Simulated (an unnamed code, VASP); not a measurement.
## AlNi: VASP beside the unnamed code

```
Al Ni
1.0
     2.11073   -2.11070    0.00000
     2.11073    2.11070    0.00000
     0.00000    0.00000    2.66840
Al Ni
1 1
Cartesian
  0.0000 0.0000 0.0000
  2.1107 0.0000 1.3342
```

Alike in both runs: task single point; functional PBE; k mesh 16 × 16 × 16; occupations gaussian, width 0.15 eV; no spin polarisation.

|  | VASP | unnamed code |
| --- | --- | --- |
| version | VASP 6.6.1 | unnamed code |
| potentials or method | VASP PAW PBE potentials, release 64 (Al, Ni) | scalar-relativistic, plane waves, PAW |
| plane-wave cutoff (eV) | 520 | 520 |
| valence electrons in the cell | 13 | 21 |

The unnamed code gave:

- gap on the k mesh at the Fermi level (eV): none
- pressure (GPa): 3.9
- traceless stress, the component that is largest in VASP (GPa): 8.19

**Question.** Which values does VASP return?

**Answer.** gap on the k mesh at the Fermi level (eV): none; pressure (GPa): 3.8; traceless stress, the component that is largest in VASP (GPa): 8.32.

A gap of «none» marks a metal or a gap that the smearing closes. The functional is the same, so the differences come from potentials, cutoffs and numerics. VASP's potentials hold 13 valence electrons a cell and the unnamed code's 21, so a difference there can come from the potentials and not from the codes. The unnamed code's warnings: near symmetry operations not taken.

Cost of the runs:

- unnamed code: 19 s of wall time on 2 threads of an Arm Neoverse N1, started by `dft run input.yaml --threads 2 --pin off --max-ram 4096MiB --backend cpu --events-out ev --progress --plain --runs-dir out`.

Each run was timed once on a shared host, so it is rough. A run may also have computed things that aren't shown. The unnamed code was a development build.
